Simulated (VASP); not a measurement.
# Na (Im-3m) in VASP: elastic constants with PBEsol

Aim: the elastic constants of Na with PBEsol.

All numbers are computed with VASP 6.6.1; they aren't measurements. Logs are shortened: lines on timing, memory, paths and dates and some standing lists are left out, and cuts for length are marked.

**1. The cell of the first run**

It takes space group Im-3m (No. 229, cubic). Conventional cell: a = 4.282 Å, b = 4.282 Å, c = 4.282 Å, α = 90.00°, β = 90.00°, γ = 90.00°. Na (site symmetry m-3m) has 14 Na at 3.71 to 4.28 Å within 4.9 Å.

**2. Elastic constants, PBEsol**

File INCAR:

```
SYSTEM = Na
ALGO = Fast ; EDIFF = 1E-8
ENCUT = 600 ; GGA = PS
IBRION = 6 ; ISIF = 3
ISMEAR = -1 ; LASPH = .TRUE.
LCHARG = .FALSE. ; LREAL = .FALSE.
LWAVE = .FALSE. ; NELM = 60
NFREE = 2 ; NSW = 1
POTIM = 0.015 ; PREC = Accurate
SIGMA = 0.05
```

File KPOINTS:

```
k-points
0
G
  8 8 8
  0 0 0
```

File POSCAR:

```
Na
1.0
   -2.1410000000      2.1410000000      2.1410000000
    2.1410000000     -2.1410000000      2.1410000000
    2.1410000000      2.1410000000     -2.1410000000
Na
1
Direct
    0.0000000000      0.0000000000      0.0000000000
```

Potentials or basis: VASP PAW PBE potentials, release 64 (Na_pv).

Command:

```
cat potpaw_PBE.64/Na_pv/POTCAR > POTCAR
mpirun -np 1 vasp_std > vasp.out
```

OUTCAR:

```text
SYSTEM = Na
   EDIFF = 1E-8
   ENCUT = 600
   GGA = PS
   IBRION = 6
   ISIF = 3
   ISMEAR = -1
   LASPH = .TRUE.
   LREAL = .FALSE.
   NELM = 60
   NFREE = 2
   NSW = 1
   POTIM = 0.015
   PREC = Accurate

 ion  position               nearest neighbor table
   1  0.000  0.000  0.000-

  LATTYP: Found a body centered cubic cell.
 ALAT       =     4.2820000000

  Lattice vectors:

 A1 = (  -2.1410000000,   2.1410000000,   2.1410000000)
 A2 = (   2.1410000000,  -2.1410000000,   2.1410000000)
 A3 = (   2.1410000000,   2.1410000000,  -2.1410000000)

Analysis of symmetry for initial positions (statically):
=====================================================================
 Subroutine PRICEL returns:
 Original cell was already a primitive cell.

 Routine SETGRP: Setting up the symmetry group for a
 body centered cubic supercell.

 Subroutine GETGRP returns: Found 48 space group operations
[... 9 lines left out ...]

 Routine SETGRP: Setting up the symmetry group for a
 body centered cubic supercell.

 Subroutine GETGRP returns: Found 48 space group operations
[... 11 lines left out ...]
                                     Primitive cell

  volume of cell :      39.2564

  direct lattice vectors                    reciprocal lattice vectors
    -2.141000000  2.141000000  2.141000000     0.000000000  0.233535731  0.233535731
     2.141000000 -2.141000000  2.141000000     0.233535731  0.000000000  0.233535731
     2.141000000  2.141000000 -2.141000000     0.233535731  0.233535731  0.000000000

  length of vectors
     3.708320779  3.708320779  3.708320779     0.330269398  0.330269398  0.330269398

  position of ions in fractional coordinates (direct lattice)
     0.000000000  0.000000000  0.000000000

  ion indices of the primitive-cell ions
   primitive index   ion index
                 1           1

----------------------------------------------------------------------------------------

 KPOINTS: k-points
[... 301 lines left out ...]
  free energy    TOTEN  =        -1.38778966 eV

  energy without entropy =       -1.38180447  energy(sigma->0) =       -1.38479706

 E-fermi :   0.2208     XC(G=0):  -6.3522

 val. band max:        0.0758122819   @ k =   0.2500   0.2500   0.0000
 cond. band min:       0.3209186144   @ k =   0.3750   0.1250   0.0000
 fundamental gap:      0.2451063325
 Fermi energy:         0.2207743331

 k-point     1 :       0.0000    0.0000    0.0000
  band No.  band energies     occupation
      1     -24.6849      2.00000
      2     -24.6849      2.00000
      3     -24.6849      2.00000
      4      -3.0097      2.00000
      5      11.5139      0.00000
      6      11.5139      0.00000
      7      11.5140      0.00000
[... 221 lines left out ...]
 k-point    24 :      -0.3750    0.3750    0.2500
  band No.  band energies     occupation
      1     -24.7068      2.00000
      2     -24.6991      2.00000
      3     -24.6959      2.00000
      4       0.3272      0.21283
      5       4.2419      0.00000
      6       5.9707      0.00000
      7       6.6156      0.00000

 [... further k-points ...]
[... 5 lines left out ...]
  --------------------------------------------------------------------------------------
  -------------------------------------------------------------------------------------
  Total       -0.1278544     -0.1278544     -0.1278544     -0.0000000      0.0000000     -0.0000000
  in kB       -5.2181455     -5.2181455     -5.2181455     -0.0000000      0.0000000     -0.0000000
  external PRESSURE =      -5.2181455 kB  Pullay stress =       0.0000000 kB
[... 16 lines left out ...]
  FREE ENERGIE OF THE ION-ELECTRON SYSTEM (eV)
  ---------------------------------------------------
  free  energy   TOTEN  =        -1.3877896610 eV

  energy  without entropy=       -1.3818044682  energy(sigma->0) =       -1.38479706

 INTERNAL STRAIN TENSORS FROM STRAINED CELLS
 ============================================

 INTERNAL STRAIN TENSOR FOR ION    1 for displacements in x,y,z  (eV/Angst):
          X           Y           Z          XY          YZ          ZX
  --------------------------------------------------------------------------------
  x     0.00000    -0.00000     0.00000    -0.00000     0.00000    -0.00000
  y     0.00000     0.00000     0.00000    -0.00000     0.00000     0.00000
  z    -0.00000    -0.00000     0.00000     0.00000    -0.00000    -0.00000

 INTERNAL STRAIN TENSORS FROM DISPLACED ATOMS
 ============================================

 INTERNAL STRAIN TENSOR FOR ION    1 for displacements in x,y,z  (eV/Angst):
          X           Y           Z          XY          YZ          ZX
  --------------------------------------------------------------------------------
  x     0.00000     0.00000     0.00000     0.00000     0.00000     0.00000
  y     0.00000     0.00000     0.00000     0.00000     0.00000     0.00000
  z     0.00000     0.00000     0.00000     0.00000     0.00000     0.00000

 Eigenvectors and eigenvalues of the dynamical matrix
 ----------------------------------------------------

   1 f/i=    0.000000 THz     0.000000 2PiTHz    0.000000 cm-1     0.000000 meV
             X         Y         Z           dx          dy          dz
      0.000000  0.000000  0.000000     1.000000    0.000000    0.000000

   2 f/i=    0.000000 THz     0.000000 2PiTHz    0.000000 cm-1     0.000000 meV
             X         Y         Z           dx          dy          dz
      0.000000  0.000000  0.000000     0.000000    1.000000    0.000000

   3 f/i=    0.000000 THz     0.000000 2PiTHz    0.000000 cm-1     0.000000 meV
             X         Y         Z           dx          dy          dz
      0.000000  0.000000  0.000000     0.000000    0.000000    1.000000

--------------------------------------------------------------------------------------------------------

 ELASTIC MODULI CONTR FROM IONIC RELAXATION (kBar)
 Direction    XX          YY          ZZ          XY          YZ          ZX
 --------------------------------------------------------------------------------
 XX           0.0000      0.0000      0.0000      0.0000      0.0000      0.0000
 YY           0.0000      0.0000      0.0000      0.0000      0.0000      0.0000
 ZZ           0.0000      0.0000      0.0000      0.0000      0.0000      0.0000
 XY           0.0000      0.0000      0.0000      0.0000      0.0000      0.0000
 YZ           0.0000      0.0000      0.0000      0.0000      0.0000      0.0000
 ZX           0.0000      0.0000      0.0000      0.0000      0.0000      0.0000
 --------------------------------------------------------------------------------

 TOTAL ELASTIC MODULI (kBar)
 Direction    XX          YY          ZZ          XY          YZ          ZX
 --------------------------------------------------------------------------------
 XX          39.6362     80.5032     80.5032     -0.0000      0.0000      0.0000
 YY          80.5032     39.6362     80.5032      0.0000      0.0000     -0.0000
 ZZ          80.5032     80.5032     39.6362      0.0000      0.0000     -0.0000
 XY          -0.0000      0.0000      0.0000     34.3828      0.0000     -0.0000
 YZ           0.0000      0.0000      0.0000      0.0000     34.3828      0.0000
 ZX           0.0000     -0.0000     -0.0000     -0.0000      0.0000     34.3828
 --------------------------------------------------------------------------------
```

OSZICAR:

```text
N       E                     dE             d eps       ncg     rms          rms(c)
DAV:   1     0.226091539316E+02    0.22609E+02   -0.41314E+03   406   0.920E+02
DAV:   2    -0.936279947851E+00   -0.23545E+02   -0.23543E+02   434   0.147E+02
DAV:   3    -0.138620674884E+01   -0.44993E+00   -0.44991E+00   560   0.291E+01
[... 186 lines left out ...]
RMM:   6    -0.138778978783E+01   -0.88229E-06   -0.10092E-05   463   0.435E-02    0.203E-03
RMM:   7    -0.138778967131E+01    0.11653E-06   -0.13006E-06   437   0.186E-02    0.623E-04
RMM:   8    -0.138778967921E+01   -0.79034E-08   -0.22354E-07   396   0.667E-03    0.444E-04
RMM:   9    -0.138778966382E+01    0.15394E-07   -0.30016E-08   334   0.331E-03    0.130E-04
RMM:  10    -0.138778966096E+01    0.28515E-08   -0.10754E-08   262   0.183E-03
  15 F= -.13877897E+01 E0= -.13847971E+01  d E =-.598519E-02
```

stdout:

```text
POSCAR found type information on POSCAR Na
 POSCAR found :  1 types and       1 ions
 scaLAPACK will be used
 -----------------------------------------------------------------------------
|                                                                             |
|                                                                             |
|     You enforced a specific xc type in the INCAR file but a different       |
|     I HOPE YOU KNOW WHAT YOU ARE DOING!                                     |
|                                                                             |
 -----------------------------------------------------------------------------

 LDA part: xc-table for (Slater+PW92), standard interpolation
 POSCAR, INCAR and KPOINTS ok, starting setup
 FFT: planning ... GRIDC
 FFT: planning ... GRID_SOFT
 FFT: planning ... GRID
 WAVECAR not read
 entering main loop
 Found     1 degrees of freedom:
 Adding 6 more for cell shape distortion
 Finite differences POTIM= 0.01500 DOF=   7
 bond charge predicted
 Finite differences progress:
 bond charge predicted
 Finite differences progress:
 bond charge predicted
 Finite differences progress:
 bond charge predicted
 Finite differences progress:
 bond charge predicted
 Finite differences progress:
 bond charge predicted
 Finite differences progress:
 bond charge predicted
 Finite differences progress:
 bond charge predicted
 Finite differences progress:
 bond charge predicted
 Finite differences progress:
 bond charge predicted
 Finite differences progress:
 bond charge predicted
 Finite differences progress:
 bond charge predicted
 Finite differences progress:
 bond charge predicted
 Finite differences progress:
 bond charge predicted
 Finite differences progress:
```

Run time: 4.6 min. Hardware: 1 thread of Intel Xeon Platinum 8259CL at 2.50GHz (Skylake/Cascade Lake), shared host; peak memory 0.23 GiB.

What came out:

* Elastic constants C11, C12, C44: 3, 8, 3 GPa
* Voigt bulk modulus: 6 GPa

Elastic tensor in Voigt notation (GPa, in the Cartesian axes of the cell as first typed):
```
3 8 8 0 0 0
8 3 8 0 0 0
8 8 3 0 0 0
0 0 0 3 0 0
0 0 0 0 3 0
0 0 0 0 0 3
```

Clamped-ion elastic tensor (GPa):
```
3 8 8 0 0 0
8 3 8 0 0 0
8 8 3 0 0 0
0 0 0 3 0 0
0 0 0 0 3 0
0 0 0 0 0 3
```

On the elastic constants: the cell is under a tension of 0.52 GPa (a pressure of −0.52 GPa), the mean of the first three numbers on the first "in kB" line of OUTCAR. That line isn't among those quoted here. By the convention of its IBRION = 6 tables, VASP leaves the pressure out of the nine constants of the upper-left block (C11, C12, …, C33). The slopes of stress against strain, which give the moduli and decide stability, include it. So 0.52 GPa was taken from those nine, and the others, such as C44, are unchanged. That makes C11 3 GPa in place of 4, and the Voigt bulk modulus 6 GPa in place of 7. The table in the OUTCAR excerpt is as VASP printed it.

Caveat: the elastic tensor has a negative eigenvalue, so either the cell is unstable as it stands or the mesh is too thin; the PAW data sets were made with another functional, which shifts forces and pressure a little.
